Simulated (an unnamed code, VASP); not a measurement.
## Two plane-wave programs on HfB

Contents of INCAR:

```
SYSTEM = HfB
PREC = Accurate ; ENCUT = 500
EDIFF = 1E-7 ; ISMEAR = 0
SIGMA = 0.1 ; LREAL = .FALSE.
LASPH = .TRUE. ; NELM = 120
ALGO = Normal ; ISIF = 3
LWAVE = .FALSE. ; LCHARG = .FALSE.
GGA = PE ; IBRION = 2
NSW = 100 ; EDIFFG = -0.01
GGA_COMPAT = .FALSE. ; NELMIN = 4
```

File KPOINTS:

```
regular mesh
0
G
  15 15 8
  0 0 0
```

File POSCAR:

```
HfB
1.0
    3.3427557890      0.0000000000      0.0000000000
   -1.6713778945      2.8949114319      0.0000000000
    0.0000000000      0.0000000000      6.1324658859
Hf B
2 2
Direct
    0.0000000000      0.0000000000      0.0000000000
    0.0000000000      0.0000000000      0.5000000000
    0.3333333333      0.6666666667      0.2500000000
    0.6666666667      0.3333333333      0.7500000000
```

Input for the unnamed code:

```yaml
crystal:
  lattice:
    - [3.342755789, 0.0, 0.0]
    - [-1.6713778945, 2.8949114319, 0.0]
    - [0.0, 0.0, 6.1324658859]
  atoms:
    - { symbol: Hf, position: [0.0, 0.0, 0.0] }
    - { symbol: Hf, position: [0.0, 0.0, 0.5] }
    - { symbol: B, position: [0.3333333333, 0.6666666667, 0.25] }
    - { symbol: B, position: [0.6666666667, 0.3333333333, 0.75] }
basis:
  ecutwfc: 420
kpoints:
  mp_grid: { grid: [15, 15, 8] }
hamiltonian:
  xc: pbe
scf:
  occupations: { method: gaussian, width: 0.1 }
output:
  forces: true
  stress: true
  eigenvalues: true
relax:
  adjacent_minimum: "off"
  f_tol: 0.01
  max_steps: 80
  cell: { stress_tol: 0.05 }
```

Alike in both runs: task relaxation of cell and atoms; functional PBE; k mesh 15 × 15 × 8; occupations gaussian, width 0.1 eV; no spin polarisation.

```csv
,VASP,unnamed code
version,VASP 6.6.1,unnamed code
potentials or method,"VASP PAW PBE potentials, release 64 (Hf_pv, B), cutoff 500 eV","scalar-relativistic, plane waves, PAW"
valence electrons in the cell,26,58
```

```csv
,VASP,unnamed code,unnamed code less VASP
"gap on the k mesh at the Fermi level, each at its own relaxed structure (eV)",none,none,-
relaxed volume (Å³/atom),14.85,14.86,+0.009
relaxed cell length with the largest relative difference (Å),3.342,3.342,+0.0007
```

A gap of «none» marks a metal or a gap that the smearing closes. VASP's potentials hold 26 valence electrons a cell and the unnamed code's 58, so a difference there can come from the potentials and not from the codes.

Spin-orbit coupling is off throughout.

Run times:

|  | unnamed code | VASP |
| --- | --- | --- |
| wall time | 125 s | not given |
| run on | 1 thread | 1 core |
| processor | not recorded | Intel Xeon 6975P-C (Granite Rapids) |
| launch command | `dft run input.yaml --threads 1 --pin off --max-ram 2560MiB --backend cpu --events-out ev --progress --plain --runs-dir out` | `mpirun -np 1 vasp_std > vasp.out` |

Each time is that of a single run on a host shared with other jobs, which can slow it. The unnamed code's time covers its whole relaxation, of 4 steps. The unnamed code was a development build.
